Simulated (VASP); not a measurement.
Here is a VASP 6.6.1 calculation.

File INCAR:

```
SYSTEM = LiBe16
ALGO = Normal ; EDIFF = 1E-7
ENCUT = 520 ; GGA = PE
ISIF = 2 ; ISMEAR = 0
LASPH = .True. ; LCHARG = .False.
LREAL = Auto ; LWAVE = .False.
NBANDS = 32 ; NELM = 100
PREC = Accurate ; SIGMA = 0.1
```

KPOINTS

```
k-points
0
Gamma
  4 4 3
  0 0 0
```

Contents of POSCAR:

```
LiBe16
1.0
   -2.2900000000     -3.9663960000      0.0000000000
    3.4350000000     -1.9831980000      0.0000000000
    0.0000000000      0.0000000000      7.1768600000
Be Li
16 1
Direct
    0.7412835392      0.4893385873     -0.0014334162
    0.5103750820      0.2983994000      0.2431965525
    0.7417228340      0.4889411334      0.4883545480
    0.5744808775      0.2919540717      0.7436524458
    0.5120800353     -0.0162796255     -0.0018323060
    0.2664480048      0.7841549319      0.2427211098
    0.5116591116     -0.0162900320      0.4878136559
    0.1892596889      1.1106436176      0.7422554681
    0.2553326739      0.4283161672     -0.0028117836
    0.0079872448      0.2904907982      0.2430782000
    0.2551561013      0.4286341474      0.4889831191
   -0.0232630962      0.4972500496      0.7438173391
    0.0168360075     -0.0722659637     -0.0039355766
    0.7623919896      0.8056628939      0.2430003707
    0.0169427549     -0.0723132512      0.4888907216
    0.7819029466      0.8910074265      0.7424217800
    0.3763154043      0.7017675478      0.7430981718
```

Potentials or basis: VASP PAW PBE potentials, release 64 (Be, Li_sv).

The run is started by

```console
$ cat potpaw_PBE.64/Be/POTCAR potpaw_PBE.64/Li_sv/POTCAR > POTCAR
$ mpirun -np 1 vasp_std > vasp.out
```

(1) What does it give for the largest force?

(2) Predict the band gap on the k mesh.

Answers

(1) 0.018 eV/Å.

(2) zero (an odd number of electrons rules out a gap without spin polarisation).

Caveat: the k points lie up to 0.40 Å⁻¹ apart, too coarse for converged energies and pressures of a metal.

The PBE single point behind this (17 atoms in its input) took 90 s (wall time) on one MPI rank of Intel Xeon 6975P-C (Granite Rapids). The host was shared with other jobs, which can slow a run.
